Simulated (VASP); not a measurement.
Wanted: the native input for a VASP 6.6.1 run.

```yaml
Task: single point
Functional: PBEsol
Potentials_or_basis: VASP PAW PBE potentials, release 64 (Si, Li_sv)
Cutoff: 520 eV
k_mesh: 2 × 2 × 2
Occupations: fermi-dirac, width 0.05 eV
Spin: collinear spin
Starting_moments: "[0.0, 0.0, 0.0, 0.0, 0.0, 0.0, 0.0, 0.0, 0.0, 0.0, 0.0, 0.0, 0.0, 0.0, 0.0, 0.0, 1.0] μB"
Dipole_correction: no
Further_INCAR_settings: LREAL = Auto; ALGO = Normal; EDIFF = 1e-06; NBANDS = 52
```

The structure of LiSi16 (a cell with a defect) lies in POSCAR:

```
LiSi16
1.0
    0.0000000000      5.4300000000      5.4300000000
    5.4300000000      0.0000000000      5.4300000000
    5.4300000000      5.4300000000      0.0000000000
Si Li
16 1
Direct
   -0.0455432781     -0.0283793738     -0.0046777164
    0.1202578269      0.0841252302      0.0837569061
    0.0286648250     -0.0141160221      0.4632504604
    0.1410313076      0.1084898711      0.6288029466
   -0.0305248619      0.4519429098     -0.0061418048
    0.0881031308      0.6006629834      0.1248066298
   -0.0229558011      0.4705801105      0.4861233886
    0.0902762431      0.6037200737      0.6139226519
    0.4897421731     -0.0330202578     -0.0282320442
    0.5816666667      0.1315745856      0.1054788214
    0.5156537753      0.0062615101      0.4779189687
    0.6684898711      0.1374033149      0.5752302026
    0.4622559853      0.5056077348     -0.0049815838
    0.6062523020      0.6086279926      0.1089779006
    0.4847974217      0.5015009208      0.4813167587
    0.6209392265      0.6271823204      0.6011049724
    0.2450552486      0.6969152855      0.7298987109
```

One way to write it, as run:

INCAR

```
ALGO     = Normal         # electronic algorithm
EDIFF    = 1E-6           # SCF threshold, eV
ENCUT    = 520            # plane-wave cutoff, eV
GGA      = PS             # functional
ISIF     = 2              # what is computed and relaxed
ISMEAR   = -1             # smearing method
ISPIN    = 2              # spin polarisation
LASPH    = True           # aspherical terms in the spheres
LCHARG   = False          # write CHGCAR
LORBIT   = 11             # projections on sites
LREAL    = Auto         
LWAVE    = False          # write WAVECAR
MAGMOM   = 0 0 0 0 0 0 0 0 0 0 0 0 0 0 0 0 1 # initial moments
NBANDS   = 52             # bands
NELM     = 150            # most SCF steps
PREC     = Accurate       # precision mode
SIGMA    = 0.05           # smearing width, eV
```

KPOINTS

```
k-points
0
Gamma
  2 2 2
```

Potentials or basis: VASP PAW PBE potentials, release 64 (Si, Li_sv).

Run with:

```bash
$ cat potpaw_PBE.64/Si/POTCAR potpaw_PBE.64/Li_sv/POTCAR > POTCAR
$ mpirun -np 1 vasp_std > vasp.out
```

It gave:

The largest force is 2.334 eV/Å and the net moment is 0.00 μB per cell. The valence electrons inside the program's atomic spheres are Si 1.69, 1.66, 1.67, 1.68, 1.71, 1.72, 1.74, 1.70 (each value once); Li 2.14.

Caveat: the k points lie up to 0.50 Å⁻¹ apart; the atoms stand as in a frame of molecular dynamics; the PAW data sets were made with another functional, which shifts forces and pressure a little.

Run time: 11 min on 1 thread of Intel Xeon 8481C, on a shared host, peak memory 0.71 GiB.
